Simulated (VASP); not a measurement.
# BeCd2S3 in VASP: further runs

The runs below take BeCd2S3 through single point, relaxation of cell and atoms, with PBE.

Everything below comes from runs of VASP 6.6.1. Logs are shortened: lines on timing, memory, paths and dates and some standing lists are left out, and cuts for length are marked.

## Step 1: The cell of the first run

The typed cell holds 6 atoms: a = 5.160 Å, b = 5.160 Å, c = 7.582 Å, α = 90.00°, β = 90.00°, γ = 90.00°.

The cell was generated, and may not be a known phase.

## Step 2: Single point, PBE

INCAR reads:

```
PREC = Accurate
ENCUT = 600
EDIFF = 1E-6
ISMEAR = 0
SIGMA = 0.15
LREAL = False
LASPH = True
NELM = 120
ALGO = Normal
ISIF = 2
LWAVE = False
LCHARG = False
GGA = PE
NBANDS = 31
GGA_COMPAT = False
```

KPOINTS reads:

```
Automatic mesh
0
Gamma
  3 3 2
```

POSCAR reads:

```
BeCd2S3
1.0
    3.6489466665     -3.6487868661      0.0000000000
    3.6489466665      3.6487868661      0.0000000000
    0.0000000000      0.0000000000      7.5823713226
Be Cd S
1 2 3
Direct
    0.5000000000      0.5000000000      0.5000000000
    0.0000000000      0.5000000000      0.5000000000
    0.5000000000      0.0000000000      0.5000000000
    0.5000000000      0.5000000000      0.7422048321
    0.5000000000      0.5000000000      0.2577951679
    0.0000000000      0.0000000000      0.5000000000
```

Potentials or basis: VASP PAW PBE potentials, release 64 (Be, Cd, S).

Launch:

```sh
$ cat potpaw_PBE.64/Be/POTCAR potpaw_PBE.64/Cd/POTCAR potpaw_PBE.64/S/POTCAR > POTCAR
$ mpirun -np 1 vasp_std > vasp.out
```

OUTCAR:

```text
PREC = Accurate
   ENCUT = 600
   EDIFF = 1E-6
   ISMEAR = 0
   LREAL = False
   LASPH = True
   NELM = 120
   ISIF = 2
   GGA = PE

 ion  position               nearest neighbor table
   1  0.500  0.500  0.500-   4 1.84   5 1.84   2 2.58   3 2.58   3 2.58   2 2.58
   2  0.000  0.500  0.500-   1 2.58   6 2.58   6 2.58   1 2.58   5 3.17   4 3.17   4 3.17   5 3.17
                             3 3.65   3 3.65   3 3.65   3 3.65
   3  0.500  0.000  0.500-   1 2.58   6 2.58   1 2.58   6 2.58   5 3.17   4 3.17   5 3.17   4 3.17
                             2 3.65   2 3.65   2 3.65   2 3.65
   4  0.500  0.500  0.742-   1 1.84   2 3.17   3 3.17   3 3.17   2 3.17
   5  0.500  0.500  0.258-   1 1.84   2 3.17   3 3.17   3 3.17   2 3.17
   6  0.000  0.000  0.500-   2 2.58   3 2.58   2 2.58   3 2.58

  LATTYP: Found a base centered orthorhombic cell.
 ALAT       =     7.2975737322
 B/A-ratio  =     1.0000437955
 C/A-ratio  =     1.0390263396

  Lattice vectors:

 A1 = (  -3.6489466665,  -3.6487868661,   0.0000000000)
 A2 = (   3.6489466665,  -3.6487868661,   0.0000000000)
 A3 = (   0.0000000000,   0.0000000000,   7.5823713226)

Analysis of symmetry for initial positions (statically):
=====================================================================
 Subroutine PRICEL returns:
 Original cell was already a primitive cell.

 Routine SETGRP: Setting up the symmetry group for a
 base centered orthorhombic supercell.

 Subroutine GETGRP returns: Found  8 space group operations
 (whereof  8 operations were pure point group operations)
 out of a pool of  8 trial point group operations.

The static configuration has the point symmetry D_2h.

Analysis of symmetry for dynamics (positions and initial velocities):
=====================================================================
 Subroutine PRICEL returns:
 Original cell was already a primitive cell.

 Routine SETGRP: Setting up the symmetry group for a
 base centered orthorhombic supercell.

 Subroutine GETGRP returns: Found  8 space group operations
 (whereof  8 operations were pure point group operations)
 out of a pool of  8 trial point group operations.

The dynamic configuration has the point symmetry D_2h.

 Subroutine INISYM returns: Found  8 space group operations
 (whereof  8 operations are pure point group operations),
 and found     1 'primitive' translations

----------------------------------------------------------------------------------------

                                     Primitive cell

  volume of cell :     201.9069

  direct lattice vectors                    reciprocal lattice vectors
     3.648946667 -3.648786866  0.000000000     0.137025845 -0.137031846  0.000000000
     3.648946667  3.648786866  0.000000000     0.137025845  0.137031846  0.000000000
     0.000000000  0.000000000  7.582371323     0.000000000  0.000000000  0.131884863

  length of vectors
     5.160276869  5.160276869  7.582371323     0.193788052  0.193788052  0.131884863

  position of ions in fractional coordinates (direct lattice)
     0.500000000  0.500000000  0.500000000
     0.000000000  0.500000000  0.500000000
     0.500000000  0.000000000  0.500000000
     0.500000000  0.500000000  0.742204832
     0.500000000  0.500000000  0.257795168
     0.000000000  0.000000000  0.500000000

  ion indices of the primitive-cell ions
   primitive index   ion index
                 1           1
                 2           2
                 3           3
                 4           4
                 5           5
                 6           6

----------------------------------------------------------------------------------------

 KPOINTS: Automatic mesh

Automatic generation of k-mesh.
 Grid dimensions read from file:
 generate k-points for:    3    3    2

 Generating k-lattice:

  Cartesian coordinates                     Fractional coordinates (reciprocal lattice)
     0.045675282 -0.045677282  0.000000000     0.333333333  0.000000000  0.000000000
     0.045675282  0.045677282  0.000000000     0.000000000  0.333333333  0.000000000
     0.000000000  0.000000000  0.065942431     0.000000000  0.000000000  0.500000000

  Length of vectors
     0.064596017  0.064596017  0.065942431

  Shift w.r.t. Gamma in fractional coordinates (k-lattice)
     0.000000000  0.000000000  0.000000000

 Subroutine IBZKPT returns following result:
 ===========================================

 Found      8 irreducible k-points:

 Following reciprocal coordinates:
            Coordinates               Weight
  0.000000  0.000000  0.000000      1.000000
  0.333333  0.000000  0.000000      4.000000
  0.333333  0.333333  0.000000      2.000000
 -0.333333  0.333333  0.000000      2.000000
  0.000000  0.000000  0.500000      1.000000
  0.333333  0.000000  0.500000      4.000000
  0.333333  0.333333  0.500000      2.000000
 -0.333333  0.333333  0.500000      2.000000
   k-points           NKPTS =      8   k-points in BZ     NKDIM =      8   number of bands    NBANDS=     31
   number of dos      NEDOS =    301   number of ions     NIONS =      6
   total plane-waves  NPLWV = 112896
   dimension x,y,z NGX =    42 NGY =   42 NGZ =   64
   dimension x,y,z NGXF=    84 NGYF=   84 NGZF=  128
   ions per type =               1   2   3
   NGX,Y,Z   is equivalent  to a cutoff of  13.53, 13.53, 14.03 a.u.
   NGXF,Y,Z  is equivalent  to a cutoff of  27.06, 27.06, 28.06 a.u.
 SYSTEM =  unknown system
   PREC   = accura    normal or accurate (medium, high low for compatibility)
   ISTART =      0    job   : 0-new  1-cont  2-samecut
   ICHARG =      2    charge: 1-file 2-atom 10-const
   ISPIN  =      1    spin polarized calculation?
   LNONCOLLINEAR =      F non collinear calculations
   LSORBIT =      F    spin-orbit coupling
   LASPH  =      T    aspherical Exc in radial PAW
   ENCUT  =  600.0 eV  44.10 Ry    6.64 a.u.  10.31 10.31 15.14*2*pi/ulx,y,z
   NELM   =    120;   NELMIN=  2; NELMDL= -5     # of ELM steps
   EDIFF  = 0.1E-05   stopping-criterion for ELM
   LREAL  =      F    real-space projection
   EDIFFG = 0.1E-04   stopping-criterion for IOM
   NSW    =      0    number of steps for IOM
   IBRION =     -1    ionic relax: 0-MD 1-quasi-New 2-CG
   NFREE  =      0    steps in history (QN), initial steepest desc. (CG)
   ISIF   =      2    stress and relaxation
   ISYM   =      2    0-nonsym 1-usesym 2-fastsym
   POTIM  = 0.5000    time-step for ionic-motion
   TEBEG  =    0.0;   TEEND  =   0.0 temperature during run
   PSTRESS=    0.0 pullay stress
   NELECT =      44.0000    total number of electrons
   NUPDOWN=      -1.0000    fix difference up-down
   EMIN   =  10.00;   EMAX   =-10.00  energy-range for DOS
   EFERMI =   0.00;   METHOD = LEGACY
   ISMEAR =     0;   SIGMA  =   0.15  broadening in eV -4-tet -1-fermi 0-gaus
   EFERMI_NEDOS =   21; number of points for ismear=-14 and -15
   IALGO  =     38    algorithm
   IMIX   =      4    mixing-type and parameters
     AMIX     =   0.40;   BMIX     =  1.00
     AMIX_MAG =   1.60;   BMIX_MAG =  1.00
  volume/ion in A,a.u.               =      33.65       227.09
  Fermi-wavevector in a.u.,A,eV,Ry     =   0.985164  1.861691 13.205119  0.970549
  Thomas-Fermi vector in A             =   2.116451
   LORBIT       =      0    0 simple, 1 ext, 2 COOP (PROOUT), +10 PAW based schemes
   GGA     = PE    functional components
   LHFCALC =     F    Hartree Fock is set to
   AEXX    =    0.0000 exact exchange contribution
   IVDW    =     0    specifies the selected vdW correction
   LEPSILON=     F    determine dielectric tensor
   LRPA    =     F    only Hartree local field effects (RPA)
 non-spin polarized calculation
 Gauss-broadening in eV      SIGMA  =   0.15
  energy-cutoff  :      600.00
  volume of cell :      201.91
 maximum number of plane-waves:      6755
 NGX is ok and might be reduce to    42

 number of electron      44.0000012 magnetization

 Free energy of the ion-electron system (eV)
  ---------------------------------------------------
  ext. energy  EPLUGINS =         0.00000000
  ---------------------------------------------------
  free energy    TOTEN  =       -18.39596275 eV

  energy without entropy =      -18.38545402  energy(sigma->0) =      -18.39070838

 E-fermi :  -1.2035     XC(G=0):  -6.8875

 val. band max:       -1.3952790852   @ k =   0.3333   0.0000   0.0000
 cond. band min:      -1.0756203358   @ k =   0.0000   0.0000   0.0000
 fundamental gap:      0.3196587494
 Fermi energy:        -1.2035317844

 k-point     1 :       0.0000    0.0000    0.0000
  band No.  band energies     occupation
      1     -13.4563      2.00000
      2     -12.6378      2.00000
      3     -12.3270      2.00000
      4      -9.4311      2.00000
      5      -9.3470      2.00000
      6      -9.2092      2.00000
[... 23 lines left out ...]
     30       6.1455      0.00000
     31       6.5191      0.00000

 k-point     2 :       0.3333    0.0000    0.0000
  band No.  band energies     occupation
      1     -13.1945      2.00000
      2     -12.6184      2.00000
      3     -12.3557      2.00000
      4      -9.4230      2.00000
      5      -9.3374      2.00000
      6      -9.3254      2.00000
[... 23 lines left out ...]
     30       6.4926      0.00000
     31       6.7661      0.00000

 k-point     3 :       0.3333    0.3333    0.0000
  band No.  band energies     occupation
      1     -12.9300      2.00000
      2     -12.5611      2.00000
      3     -12.3846      2.00000
      4      -9.5250      2.00000
      5      -9.4402      2.00000
      6      -9.3726      2.00000
[... 23 lines left out ...]
     30       5.9282      0.00000
     31       6.7459      0.00000

 k-point     4 :      -0.3333    0.3333    0.0000
  band No.  band energies     occupation
      1     -12.9300      2.00000
      2     -12.5611      2.00000
      3     -12.3846      2.00000
      4      -9.5250      2.00000
      5      -9.4402      2.00000
      6      -9.3725      2.00000
[... 23 lines left out ...]
     30       5.9283      0.00000
     31       6.7457      0.00000

 k-point     5 :       0.0000    0.0000    0.5000
  band No.  band energies     occupation
      1     -13.4530      2.00000
      2     -12.5984      2.00000
      3     -12.3819      2.00000
      4      -9.4311      2.00000
      5      -9.3347      2.00000
      6      -9.2092      2.00000
[... 23 lines left out ...]
     30       6.2795      0.00000
     31       6.5454      0.00000

 k-point     6 :       0.3333    0.0000    0.5000
  band No.  band energies     occupation
      1     -13.1924      2.00000
      2     -12.5760      2.00000
      3     -12.4083      2.00000
      4      -9.4219      2.00000
      5      -9.3374      2.00000
      6      -9.3194      2.00000
[... 23 lines left out ...]
     30       6.1271      0.00000
     31       6.9904      0.00000

 k-point     7 :       0.3333    0.3333    0.5000
  band No.  band energies     occupation
      1     -12.9284      2.00000
      2     -12.5163      2.00000
      3     -12.4351      2.00000
      4      -9.5249      2.00000
      5      -9.4397      2.00000
      6      -9.3697      2.00000
[... 23 lines left out ...]
     30       5.8199      0.00000
     31       6.5086      0.00000

 k-point     8 :      -0.3333    0.3333    0.5000
  band No.  band energies     occupation
      1     -12.9284      2.00000
      2     -12.5164      2.00000
      3     -12.4351      2.00000
      4      -9.5250      2.00000
      5      -9.4396      2.00000
      6      -9.3696      2.00000
[... 23 lines left out ...]
     30       5.8199      0.00000
     31       6.5087      0.00000

------------------------ aborting loop because EDIFF is reached ----------------------------------------

  FORCE on cell =-STRESS in cart. coord.  units (eV):
  Direction    XX          YY          ZZ          XY          YZ          ZX
  --------------------------------------------------------------------------------------
  -------------------------------------------------------------------------------------
  Total        0.1585850      0.1601694      0.0235470     -0.0000000      0.0000000      0.0000000
  in kB        1.2584081      1.2709811      0.1868509     -0.0000000      0.0000000      0.0000000
  external PRESSURE =       0.9054134 kB  Pullay stress =       0.0000000 kB

 VOLUME and BASIS-vectors are now :
 -----------------------------------------------------------------------------
  energy-cutoff  :      600.00
  volume of cell :      201.91
      direct lattice vectors                 reciprocal lattice vectors
     3.648946667 -3.648786866  0.000000000     0.137025845 -0.137031846  0.000000000
     3.648946667  3.648786866  0.000000000     0.137025845  0.137031846  0.000000000
     0.000000000  0.000000000  7.582371323     0.000000000  0.000000000  0.131884863

 POSITION                                       TOTAL-FORCE (eV/Angst)
 -----------------------------------------------------------------------------------
      3.64895      0.00000      3.79119        -0.000000      0.000000      0.000000
      1.82447      1.82439      3.79119        -0.000000      0.000000      0.000000
      1.82447     -1.82439      3.79119        -0.000000      0.000000      0.000000
      3.64895      0.00000      5.62767        -0.000000      0.000000     -0.036440
      3.64895      0.00000      1.95470         0.000000     -0.000000      0.036440
      0.00000      0.00000      3.79119        -0.000000      0.000000      0.000000
 -----------------------------------------------------------------------------------
    total drift:                               -0.000000     -0.000000     -0.000000

  FREE ENERGIE OF THE ION-ELECTRON SYSTEM (eV)
  ---------------------------------------------------
  free  energy   TOTEN  =       -18.3959627473 eV

  energy  without entropy=      -18.3854540189  energy(sigma->0) =      -18.39070838
```

Wall time 2.5 min (1 thread of Intel Xeon 8259CL, shared host); peak memory 0.35 GiB.

Results:

- Free energy: -18.3960 eV
- Pressure: 0.1 GPa
- Largest force: 0.036 eV/Å
- Band gap on the k mesh: 0.32 eV (least direct gap 0.51 eV)

Forces in eV/Å, atoms in the order of the input:
```
Be   0.000  0.000  0.000
Cd   0.000  0.000  0.000
Cd   0.000  0.000  0.000
S    0.000  0.000 -0.036
S    0.000  0.000  0.036
S    0.000  0.000  0.000
```

Levels at points of the mesh, in eV from the valence-band top:
```tsv
k point	band 18	band 19	band 20	band 21	band 22	band 23	band 24	band 25	band 26	band 27
(0.00, 0.00, 0.00)	-1.06	-1.06	-0.90	-0.19	-0.19	0.32	1.04	3.98	3.98	5.62
(0.00, 0.00, 0.50)	-1.02	-1.02	-0.94	-0.28	-0.28	0.33	1.32	4.16	4.16	5.14
```

Caveat: semilocal functionals underestimate gaps, and a narrow one can read as zero.

## Step 3: Relaxation of cell and atoms, PBE

This run uses another cell than the first one, of 21.73 Å³/atom.

INCAR reads:

```
PREC = Accurate
ENCUT = 600
EDIFF = 1E-7
ISMEAR = 0
SIGMA = 0.15
LREAL = False
LASPH = True
NELM = 120
ALGO = Normal
ISIF = 3
LWAVE = False
LCHARG = False
GGA = PE
IBRION = 2
NSW = 36
EDIFFG = -0.08
GGA_COMPAT = False
NELMIN = 4
```

KPOINTS is that of step 2.

POSCAR reads:

```
BeCd2S3
1.0
    4.0417914800      0.0000000000      0.0000000000
    0.0000000000      4.0417914800      0.0000000000
    0.0000000000      0.0000000000      7.9795917900
Be Cd S
1 2 3
Direct
    0.5000000000      0.5000000000      0.5000000000
    0.0000000000      0.0000000000      0.1487863200
    0.0000000000      0.0000000000      0.8512136800
    0.5000000000      0.0000000000      0.0000000000
    0.0000000000      0.5000000000      0.0000000000
    0.0000000000      0.0000000000      0.5000000000
```

Potentials or basis: VASP PAW PBE potentials, release 64 (Be, Cd, S).

Launch:

```sh
$ cat potpaw_PBE.64/Be/POTCAR potpaw_PBE.64/Cd/POTCAR potpaw_PBE.64/S/POTCAR > POTCAR
$ mpirun -np 1 vasp_std > vasp.out
```

Wall time 6.6 min (1 thread of Intel Xeon 8481C, shared host); peak memory 0.26 GiB.

The run converged. Its results:

```yaml
Free_energy: -14.6876 eV
Relaxed_volume: 25.06 Å³/atom
Relaxed_cell: a = 4.282 Å, b = 4.282 Å, c = 8.199 Å, α = 90.00°, β = 90.00°, γ = 90.00°
Space_group_after_relaxing_to_0.1_Å: P4/mmm (No. 123)
Energy_gained_by_relaxing: 682.7 meV/atom
Ionic_steps: 11
Pressure_after_relaxing: -0.3 GPa
Largest_force_after_relaxing: 0.020 eV/Å
Band_gap_on_the_k_mesh: zero (bands 22 and 23 overlap by 0.02 eV)
```

Forces on the atoms (eV/Å):
```
Be   0.000  0.000  0.000
Cd   0.000  0.000 -0.020
Cd   0.000  0.000  0.020
S    0.000  0.000  0.000
S    0.000  0.000  0.000
S    0.000  0.000  0.000
```

Stress tensor (GPa, compression positive):
```
-0.48  0.00  0.00
 0.00 -0.48  0.00
 0.00  0.00  0.12
```

Step by step:
```csv
step,energy change (eV),largest force (eV/Å),pressure (GPa),volume (Å³)
1,0.0000,9.7804,23.76,130.36
2,-2.4475,0.8911,-7.13,201.05
3,-3.8045,0.8393,-2.59,164.21
4,-3.8070,0.9107,-2.37,163.44
5,-3.8075,0.9998,-2.09,162.51
6,-3.9985,0.7920,-1.00,156.05
7,-4.0636,0.3396,0.57,150.06
8,-4.0640,0.3869,0.43,150.53
9,-4.0830,0.0829,-0.11,151.22
10,-4.0856,0.0761,-0.38,151.60
11,-4.0960,0.0205,-0.28,150.34
```

Final structure:
```
CELL_PARAMETERS angstrom
4.28205 0.00000 0.00000
0.00000 4.28205 0.00000
0.00000 0.00000 8.19914
ATOMIC_POSITIONS crystal
Be 0.50000 0.50000 0.50000
Cd 0.00000 0.00000 0.19829
Cd 0.00000 0.00000 0.80171
S 0.50000 0.00000 0.00000
S 0.00000 0.50000 0.00000
S 0.00000 0.00000 0.50000
```

Levels at points of the mesh, in eV from the Fermi level:
```
           k point  band 18  band 19  band 20  band 21  band 22  band 23  band 24  band 25  band 26
(0.00, 0.00, 0.00)    -2.32    -2.32    -1.91    -1.11    -0.24     0.15     0.15     2.23     2.85
(0.00, 0.00, 0.50)    -2.48    -2.48    -1.45    -1.11     0.13     0.13     0.69     2.08     2.48
```

Caveat: the k points lie up to 0.49 Å⁻¹ apart in the final cell; the volume moved by over 15 % at a fixed basis, so the end points are rough; semilocal functionals underestimate gaps, and a narrow one can read as zero.

The gap in the log of VASP goes by the Fermi energy; the results here count the filled bands.